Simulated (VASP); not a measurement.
A run of VASP 6.6.1:

Contents of INCAR:

```
ALGO = Normal ; EDIFF = 1E-6
ENCUT = 500 ; GGA = PE
GGA_COMPAT = F ; ISIF = 2
ISMEAR = 0 ; LASPH = T
LCHARG = F ; LREAL = F
LWAVE = F ; NBANDS = 18
NELM = 120 ; PREC = Accurate
SIGMA = 0.1
```

File KPOINTS:

```
k-points
0
Gamma
  6 6 4
```

The input POSCAR:

```
Sc
1.0
    3.1508406400      0.0000000000      0.0000000000
   -1.5754203200      2.7287080400      0.0000000000
    0.0000000000      0.0000000000      5.9618686900
Sc
2
Direct
    0.0000000000      0.0000000000      0.2452205500
    0.0000000000      0.0000000000      0.7547794500
```

Potentials or basis: VASP PAW PBE potentials, release 64 (Sc_sv).

The run is started by

```bash
$ cat potpaw_PBE.64/Sc_sv/POTCAR > POTCAR
$ mpirun -np 1 vasp_std > vasp.out
```

Hardware: 1 thread of Intel(R) Xeon(R) Processor (Emerald Rapids), on a shared host.

How long does it take, and how much memory?

It took 13 s on 1 thread of Intel(R) Xeon(R) Processor (Emerald Rapids), with other jobs on the host, peak memory 0.17 GiB. Counts: scf iterations 13, k points 21.
